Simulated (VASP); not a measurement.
A run of VASP 6.6.1 is set up as follows.

The input INCAR:

```
ALGO = Normal
EDIFF = 1E-7
EDIFFG = -0.005
ENCUT = 500
GGA = PE
GGA_COMPAT = False
IBRION = 2
ISIF = 4
ISMEAR = -1
LASPH = True
LCHARG = False
LREAL = False
LWAVE = False
NELM = 120
NELMIN = 4
NSW = 50
PREC = Accurate
SIGMA = 0.1
```

The input KPOINTS:

```
k-points
0
Gamma
  17 17 15
```

File POSCAR:

```
Ge
1.0
    2.2859625316      0.0000000000      0.0000000000
   -1.1429812658      1.9797016245      0.0000000000
    0.0000000000      0.0000000000      2.1422968316
Ge
1
Direct
    0.0000000000      0.0000000000      0.0000000000
```

Potentials or basis: VASP PAW PBE potentials, release 64 (Ge_d).

Launch:

```console
$ cat potpaw_PBE.64/Ge_d/POTCAR > POTCAR
$ mpirun -np 1 vasp_std > vasp.out
```

Problem. Estimate the band gap on the k mesh.

Solution. Zero (bands 7 and 8 overlap by 16.78 eV).

Final structure:
```xyz
1
Lattice="2.2872 0.0000 0.0000 -1.1436 1.9807 0.0000 0.0000 0.0000 2.1401" Properties=species:S:1:pos:R:3 pbc="T T T"
Ge    0.0000    0.0000    0.0000
```

Run time: the PBE cell relaxation behind this took 36 s of wall time on one MPI rank of Intel Xeon (Emerald Rapids). The host was shared with other jobs, which can slow a run.
